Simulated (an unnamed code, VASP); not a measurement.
# Two plane-wave programs on CdPtC4N4

INCAR

```
PREC = Accurate ; ENCUT = 520
EDIFF = 1E-6 ; ISMEAR = 0
SIGMA = 0.1 ; LREAL = False
LASPH = True ; NELM = 100
ALGO = Normal ; ISIF = 2
LWAVE = False ; LCHARG = False
GGA = PE ; NBANDS = 40
```

File KPOINTS:

```
Automatic mesh
0
Gamma
  4 4 4
```

File POSCAR:

```
CdPtC4N4
1.0
    5.1609445473      0.0000000000      0.0000000000
    0.2112553299      7.4755444201      0.0000000000
    0.4688858525     -0.0075417082      7.4795987475
Cd Pt C N
1 1 4 4
Direct
    0.9998253705      0.5007095780      0.5003318305
    0.0001917278      0.9993855596      0.9997135466
    0.0259241440      0.1855622391      0.1849043940
    0.0349262948      0.8125588770      0.8119753845
    0.9713921103      0.1867991582      0.8148403993
    0.9681262746      0.8138901353      0.1877225074
    0.0678959946      0.2931281059      0.2912273015
    0.0815646557      0.7041387285      0.7017810054
    0.9275636310      0.2963315862      0.7090630454
    0.9225897968      0.7074960323      0.2984405854
```

Input for the unnamed code:

```yaml
crystal:
  lattice:
    - [5.1609445473, 0.0, 0.0]
    - [0.2112553299, 7.4755444201, 0.0]
    - [0.4688858525, -0.0075417082, 7.4795987475]
  atoms:
    - { symbol: Cd, position: [0.9998253705, 0.500709578, 0.5003318305] }
    - { symbol: Pt, position: [0.0001917278, 0.9993855596, 0.9997135466] }
    - { symbol: C, position: [0.025924144, 0.1855622391, 0.184904394] }
    - { symbol: C, position: [0.0349262948, 0.812558877, 0.8119753845] }
    - { symbol: C, position: [0.9713921103, 0.1867991582, 0.8148403993] }
    - { symbol: C, position: [0.9681262746, 0.8138901353, 0.1877225074] }
    - { symbol: "N", position: [0.0678959946, 0.2931281059, 0.2912273015] }
    - { symbol: "N", position: [0.0815646557, 0.7041387285, 0.7017810054] }
    - { symbol: "N", position: [0.927563631, 0.2963315862, 0.7090630454] }
    - { symbol: "N", position: [0.9225897968, 0.7074960323, 0.2984405854] }
basis:
  ecutwfc: 420
kpoints:
  mp_grid: { grid: [4, 4, 4] }
hamiltonian:
  xc: pbe
scf:
  occupations: { method: gaussian, width: 0.1 }
  lower_state_search: "off"
output:
  forces: true
  stress: true
  eigenvalues: true
```

Change from the starting cell: the structure that the rattled cell fell into.

Alike in both runs: task single point; functional PBE; k mesh 4 × 4 × 4; occupations gaussian, width 0.1 eV; no spin polarisation.

|  | VASP | unnamed code |
| --- | --- | --- |
| version | VASP 6.6.1 | unnamed code |
| potentials or method | VASP PAW PBE potentials, release 64 (Cd, Pt, C, N) | scalar-relativistic, plane waves, PAW |
| plane-wave cutoff (eV) | 520 | 420 |
| valence electrons in the cell | 58 | 74 |

VASP gave:

```
gap on the k mesh at the Fermi level (eV)                     : 3.63
least direct gap on the mesh (eV)                             : 3.63
pressure (GPa)                                                : 0.3
traceless stress, the component that is largest in VASP (GPa) : -0.33
rms of the force components (eV/Å)                            : 0.194
```

Estimate the unnamed code's values.

gap on the k mesh at the Fermi level (eV): 3.66; least direct gap on the mesh (eV): 3.66; pressure (GPa): 0.0; traceless stress, the component that is largest in VASP (GPa): 0.02; rms of the force components (eV/Å): 0.003.

Atom by atom the forces differ by 0.192 eV/Å (rms over components). One of these differences is far larger than is usual between the two programs; its cause wasn't traced. VASP's potentials hold 58 valence electrons a cell and the unnamed code's 74, so a difference there can come from the potentials and not from the codes.

Spin-orbit coupling is off throughout. Noted on VASP's run: the standard files for N, O and F lose accuracy on very short bonds.

How long it took:

- unnamed code: 13 s of wall time on 1 thread of an AMD EPYC 9R45 (Zen 5), started by `dft run input.yaml --threads 1 --pin off --max-ram 2560MiB --backend cpu --events-out ev --progress --plain --runs-dir out`.

Each time is that of a single run on a host shared with other jobs, which can slow it. A time includes anything else that the run computed. The unnamed code was a development build.
